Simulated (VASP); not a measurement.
# Sr4Er (R-3m) in VASP: single point with PBE

Aim: the single point of Sr4Er with PBE.

All numbers are computed with VASP 6.6.1; they aren't measurements. Logs are shortened: lines on timing, memory, paths and dates and some standing lists are left out, and cuts for length are marked.

### Step 1. The cell of the first run

Symmetry: R-3m, No. 166, trigonal system. Conventional cell: a = 8.971 Å, b = 8.971 Å, c = 12.206 Å, α = 90.00°, β = 90.00°, γ = 120.00°. Within 4.3 Å of Sr (site symmetry 2/m) lie 2 Er at 3.29 Å. Within 6.2 Å of Sr (site symmetry -3m) lie 12 Sr at 4.49 to 4.82 Å and 8 Er at 5.56 to 6.10 Å. Er (site symmetry -3m) has 6 Sr at 3.29 Å within 4.3 Å.

### Step 2. Single point, PBE

POSCAR

```
Sr4Er
1.0
    4.4853055345      2.5895923577      4.0688248715
   -4.4853055345      2.5895923577      4.0688248715
    0.0000000000     -5.1791847155      4.0688248715
Sr Er
4 1
Direct
    0.5000000000      0.5000000000      0.0000000000
    0.0000000000      0.5000000000      0.5000000000
    0.5000000000      0.0000000000      0.5000000000
    0.0000000000      0.0000000000      0.0000000000
    0.5000000000      0.5000000000      0.5000000000
```

INCAR.step1

```
  ALGO = Normal
  EDIFF = 1E-6
  ENCUT = 400
  GGA = PE
  GGA_COMPAT = False
  ISIF = 2
  ISMEAR = 0
  LASPH = True
  LCHARG = True
  LMAXMIX = 6
  LORBIT = 11
  LREAL = False
  LWAVE = False
  NBANDS = 32
  NEDOS = 2001
  NELM = 200
  PREC = Accurate
  SIGMA = 0.1
```

KPOINTS.step1

```
k-points
0
Gamma
  6 6 6
```

INCAR.step2

```
  ALGO = Normal
  EDIFF = 1E-6
  ENCUT = 400
  GGA = PE
  GGA_COMPAT = False
  ICHARG = 11
  ISIF = 2
  ISMEAR = -5
  LASPH = True
  LCHARG = False
  LMAXMIX = 6
  LORBIT = 11
  LREAL = False
  LWAVE = False
  NBANDS = 32
  NEDOS = 2001
  NELM = 200
  PREC = Accurate
  SIGMA = 0.1
```

KPOINTS.step2

```
k-points
0
Gamma
  9 9 9
```

Potentials or basis: VASP PAW PBE potentials, release 64 (Sr_sv, Er_3), 4f in core.

Command:

```sh
> cat potpaw_PBE.64/Sr_sv/POTCAR potpaw_PBE.64/Er_3/POTCAR > POTCAR
> cp INCAR.step1 INCAR
> cp KPOINTS.step1 KPOINTS
> mpirun -np 1 vasp_std > vasp.out
> cp INCAR.step2 INCAR
> cp KPOINTS.step2 KPOINTS
> mpirun -np 1 vasp_std > vasp.out
```

OUTCAR:

```text
EDIFF = 1E-6
   ENCUT = 400
   GGA = PE
   ICHARG = 11
   ISIF = 2
   ISMEAR = -5
   LASPH = True
   LORBIT = 11
   LREAL = False
   NELM = 200
   PREC = Accurate

 ion  position               nearest neighbor table
   1  0.500  0.500  0.000-   5 3.29   5 3.29   3 4.49   2 4.49   3 4.49   2 4.49   4 4.49   4 4.49
                             4 4.82   4 4.82   3 4.82   2 4.82   2 4.82   3 4.82
   2  0.000  0.500  0.500-   5 3.29   5 3.29   4 4.49   4 4.49   1 4.49   1 4.49   3 4.49   3 4.49
                             3 4.82   3 4.82   1 4.82   4 4.82   1 4.82   4 4.82
   3  0.500  0.000  0.500-   5 3.29   5 3.29   4 4.49   1 4.49   1 4.49   4 4.49   2 4.49   2 4.49
                             2 4.82   2 4.82   1 4.82   4 4.82   4 4.82   1 4.82
   4  0.000  0.000  0.000-   2 4.49   3 4.49   2 4.49   3 4.49   1 4.49   1 4.49   1 4.82   1 4.82
                             2 4.82   3 4.82   3 4.82   2 4.82
   5  0.500  0.500  0.500-   2 3.29   3 3.29   3 3.29   2 3.29   1 3.29   1 3.29

  LATTYP: Found a trigonal (rhomboedric) cell.
 ALAT       =     6.5862956320
 COS(alpha) =     0.0724621972

  Lattice vectors:

 A1 = (   4.4853055345,   2.5895923577,   4.0688248715)
 A2 = (  -4.4853055345,   2.5895923577,   4.0688248715)
 A3 = (   0.0000000000,  -5.1791847155,   4.0688248715)

Analysis of symmetry for initial positions (statically):
=====================================================================
 Subroutine PRICEL returns:
 Original cell was already a primitive cell.

 Routine SETGRP: Setting up the symmetry group for a
 trigonal (rhombohedral) supercell.

 Subroutine GETGRP returns: Found 12 space group operations
 (whereof 12 operations were pure point group operations)
 out of a pool of 12 trial point group operations.

The static configuration has the point symmetry D_3d.

Analysis of symmetry for dynamics (positions and initial velocities):
=====================================================================
 Subroutine PRICEL returns:
 Original cell was already a primitive cell.

 Routine SETGRP: Setting up the symmetry group for a
 trigonal (rhombohedral) supercell.

 Subroutine GETGRP returns: Found 12 space group operations
 (whereof 12 operations were pure point group operations)
 out of a pool of 12 trial point group operations.

The dynamic configuration has the point symmetry D_3d.

 Subroutine INISYM returns: Found 12 space group operations
 (whereof 12 operations are pure point group operations),
 and found     1 'primitive' translations

----------------------------------------------------------------------------------------

                                     Primitive cell

  volume of cell :     283.5592

  direct lattice vectors                    reciprocal lattice vectors
     4.485305535  2.589592358  4.068824872     0.111475126  0.064360194  0.081923736
    -4.485305535  2.589592358  4.068824872    -0.111475126  0.064360194  0.081923736
     0.000000000 -5.179184715  4.068824872     0.000000000 -0.128720388  0.081923736

  length of vectors
     6.586295632  6.586295632  6.586295632     0.152579280  0.152579280  0.152579280

  position of ions in fractional coordinates (direct lattice)
     0.500000000  0.500000000  0.000000000
     1.000000000  0.500000000  0.500000000
     0.500000000  1.000000000  0.500000000
     0.000000000  0.000000000  0.000000000
     0.500000000  0.500000000  0.500000000

  ion indices of the primitive-cell ions
   primitive index   ion index
                 1           1
                 2           2
                 3           3
                 4           4
                 5           5

----------------------------------------------------------------------------------------

 KPOINTS: k-points

Automatic generation of k-mesh.
 Grid dimensions read from file:
 generate k-points for:    9    9    9

 Generating k-lattice:

  Cartesian coordinates                     Fractional coordinates (reciprocal lattice)
     0.012386125  0.007151133  0.009102637     0.111111111 -0.000000000 -0.000000000
    -0.012386125  0.007151133  0.009102637    -0.000000000  0.111111111 -0.000000000
     0.000000000 -0.014302265  0.009102637     0.000000000  0.000000000  0.111111111

  Length of vectors
     0.016953253  0.016953253  0.016953253

  Shift w.r.t. Gamma in fractional coordinates (k-lattice)
     0.000000000  0.000000000  0.000000000

 TETIRR: Found    369 inequivalent tetrahedra from     4374

 Subroutine IBZKPT returns following result:
 ===========================================

 Found     85 irreducible k-points:

 Following reciprocal coordinates:
            Coordinates               Weight
  0.000000  0.000000  0.000000      1.000000
  0.111111 -0.000000  0.000000      6.000000
  0.222222 -0.000000 -0.000000      6.000000
  0.333333 -0.000000  0.000000      6.000000
  0.444444 -0.000000 -0.000000      6.000000
  0.111111  0.111111  0.000000      6.000000
[... 16 lines left out ...]
 -0.333333  0.333333  0.000000      6.000000
  0.444444  0.444444 -0.000000      6.000000
 [... further k-points ...]
   k-points           NKPTS =     85   k-points in BZ     NKDIM =     85   number of bands    NBANDS=     32
   number of dos      NEDOS =   2001   number of ions     NIONS =      5
   total plane-waves  NPLWV = 110592
   dimension x,y,z NGX =    48 NGY =   48 NGZ =   48
   dimension x,y,z NGXF=    96 NGYF=   96 NGZF=   96
   ions per type =               4   1
   NGX,Y,Z   is equivalent  to a cutoff of  12.12, 12.12, 12.12 a.u.
   NGXF,Y,Z  is equivalent  to a cutoff of  24.23, 24.23, 24.23 a.u.
 SYSTEM =  unknown system
   PREC   = accura    normal or accurate (medium, high low for compatibility)
   ISTART =      0    job   : 0-new  1-cont  2-samecut
   ICHARG =     11    charge: 1-file 2-atom 10-const
   ISPIN  =      1    spin polarized calculation?
   LNONCOLLINEAR =      F non collinear calculations
   LSORBIT =      F    spin-orbit coupling
   LASPH  =      T    aspherical Exc in radial PAW
   ENCUT  =  400.0 eV  29.40 Ry    5.42 a.u.  10.74 10.74 10.74*2*pi/ulx,y,z
   NELM   =    200;   NELMIN=  2; NELMDL=  0     # of ELM steps
   EDIFF  = 0.1E-05   stopping-criterion for ELM
   LREAL  =      F    real-space projection
   EDIFFG = 0.1E-04   stopping-criterion for IOM
   NSW    =      0    number of steps for IOM
   IBRION =     -1    ionic relax: 0-MD 1-quasi-New 2-CG
   NFREE  =      0    steps in history (QN), initial steepest desc. (CG)
   ISIF   =      2    stress and relaxation
   ISYM   =      2    0-nonsym 1-usesym 2-fastsym
   POTIM  = 0.5000    time-step for ionic-motion
   TEBEG  =    0.0;   TEEND  =   0.0 temperature during run
   PSTRESS=    0.0 pullay stress
   NELECT =      49.0000    total number of electrons
   NUPDOWN=      -1.0000    fix difference up-down
   EMIN   =  10.00;   EMAX   =-10.00  energy-range for DOS
   EFERMI =   0.00;   METHOD = LEGACY
   ISMEAR =    -5;   SIGMA  =   0.10  broadening in eV -4-tet -1-fermi 0-gaus
   EFERMI_NEDOS =   21; number of points for ismear=-14 and -15
   IALGO  =     38    algorithm
   IMIX   =      4    mixing-type and parameters
     AMIX     =   0.40;   BMIX     =  1.00
     AMIX_MAG =   1.60;   BMIX_MAG =  1.00
  volume/ion in A,a.u.               =      56.71       382.71
  Fermi-wavevector in a.u.,A,eV,Ry     =   0.911855  1.723155 11.312958  0.831479
  Thomas-Fermi vector in A             =   2.036183
   LORBIT       =     11    0 simple, 1 ext, 2 COOP (PROOUT), +10 PAW based schemes
   GGA     = PE    functional components
   LHFCALC =     F    Hartree Fock is set to
   AEXX    =    0.0000 exact exchange contribution
   IVDW    =     0    specifies the selected vdW correction
   LEPSILON=     F    determine dielectric tensor
   LRPA    =     F    only Hartree local field effects (RPA)
 non-spin polarized calculation
 Fermi weights with tetrahedron method with Bloechl corrections
  energy-cutoff  :      400.00
  volume of cell :      283.56
 maximum number of plane-waves:      5176
 NGX is ok and might be reduce to    48

 number of electron      49.0000001 magnetization

 Free energy of the ion-electron system (eV)
  ---------------------------------------------------
  ext. energy  EPLUGINS =         0.00000000
  ---------------------------------------------------
  free energy    TOTEN  =        -8.05035172 eV

  energy without entropy =       -8.05035172  energy(sigma->0) =       -8.05035172

 E-fermi :   0.8972     XC(G=0):  -7.1910

 val. band max:        0.9193463842   @ k =  -0.4444  -0.4444   0.3333
 cond. band min:       0.8700676083   @ k =   0.4444   0.4444   0.4444
 fundamental gap:     -0.0492787759
 Fermi energy:         0.8971724101

 k-point     1 :       0.0000    0.0000    0.0000
  band No.  band energies     occupation
      1     -36.1676      2.00000
      2     -35.1481      2.00000
      3     -35.1432      2.00000
      4     -35.1432      2.00000
      5     -24.2446      2.00000
      6     -24.2446      2.00000
[... 24 lines left out ...]
     31       1.8952      0.00000
     32       2.5621      0.00000

 k-point     2 :       0.1111   -0.0000    0.0000
  band No.  band energies     occupation
      1     -36.1676      2.00000
      2     -35.1479      2.00000
      3     -35.1434      2.00000
      4     -35.1432      2.00000
      5     -24.2446      2.00000
      6     -24.2437      2.00000
[... 24 lines left out ...]
     31       1.9999      0.00000
     32       2.5656      0.00000
[... 733 lines left out ...]
     31       2.3388      0.00000
     32       2.4716      0.00000

 k-point    24 :       0.4444    0.4444   -0.0000
  band No.  band energies     occupation
      1     -36.1675      2.00000
      2     -35.1465      2.00000
      3     -35.1447      2.00000
      4     -35.1446      2.00000
      5     -24.2415      2.00000
      6     -24.2334      2.00000
[... 24 lines left out ...]
     31       2.5217      0.00000
     32       2.5834      0.00000

 [... further k-points ...]

------------------------ aborting loop because EDIFF is reached ----------------------------------------

  FORCE on cell =-STRESS in cart. coord.  units (eV):
  Direction    XX          YY          ZZ          XY          YZ          ZX
  --------------------------------------------------------------------------------------
  -------------------------------------------------------------------------------------
  Total       -0.0996555     -0.0996555     -0.0639512      0.0000000      0.0000000      0.0000000
  in kB       -0.5630776     -0.5630776     -0.3613398      0.0000000      0.0000000      0.0000000
  external PRESSURE =      -0.4958317 kB  Pullay stress =       0.0000000 kB

 VOLUME and BASIS-vectors are now :
 -----------------------------------------------------------------------------
  energy-cutoff  :      400.00
  volume of cell :      283.56
      direct lattice vectors                 reciprocal lattice vectors
     4.485305535  2.589592358  4.068824872     0.111475126  0.064360194  0.081923736
    -4.485305535  2.589592358  4.068824872    -0.111475126  0.064360194  0.081923736
     0.000000000 -5.179184715  4.068824872     0.000000000 -0.128720388  0.081923736

 POSITION                                       TOTAL-FORCE (eV/Angst)
 -----------------------------------------------------------------------------------
      0.00000      2.58959      4.06882         0.000000      0.000000      0.000000
     -2.24265     -1.29480      4.06882        -0.000000     -0.000000      0.000000
      2.24265     -1.29480      4.06882         0.000000      0.000000     -0.000000
      0.00000      0.00000      0.00000        -0.000000      0.000000     -0.000000
      0.00000     -0.00000      6.10324         0.000000     -0.000000     -0.000000
 -----------------------------------------------------------------------------------
    total drift:                                0.000000      0.000000     -0.000000

  FREE ENERGIE OF THE ION-ELECTRON SYSTEM (eV)
  ---------------------------------------------------
  free  energy   TOTEN  =        -8.0503517192 eV

  energy  without entropy=       -8.0503517192  energy(sigma->0) =       -8.05035172

 total charge

# of ion       s       p       d       tot
------------------------------------------
    1        2.058   5.703   0.195   7.956
    2        2.058   5.703   0.195   7.956
    3        2.058   5.703   0.195   7.956
    4        2.052   5.705   0.080   7.837
    5        0.568   6.335   1.143   8.046
--------------------------------------------------
tot          8.795  29.150   1.807  39.751
```

It took 4.2 min on 1 thread of Intel Xeon 6975P-C (Granite Rapids), shared host; peak memory 0.61 GiB.

Results:

| Quantity | Value |
| --- | --- |
| Valence electrons inside the program's atomic spheres | Sr 7.96, 7.84 (each value once); Er 8.05 |

Levels at points of the mesh, in eV from the Fermi level:
```csv
k point,band 22,band 23,band 24,band 25,band 26,band 27,band 28,band 29
"(0.00, 0.00, 0.00)",-0.29,-0.29,-0.23,-0.23,-0.21,0.78,0.78,0.90
```

Caveat: spin-orbit coupling is left out, which moves the levels of the heavy elements; the 4f electrons are frozen in the core, so they carry no moment and show no levels.
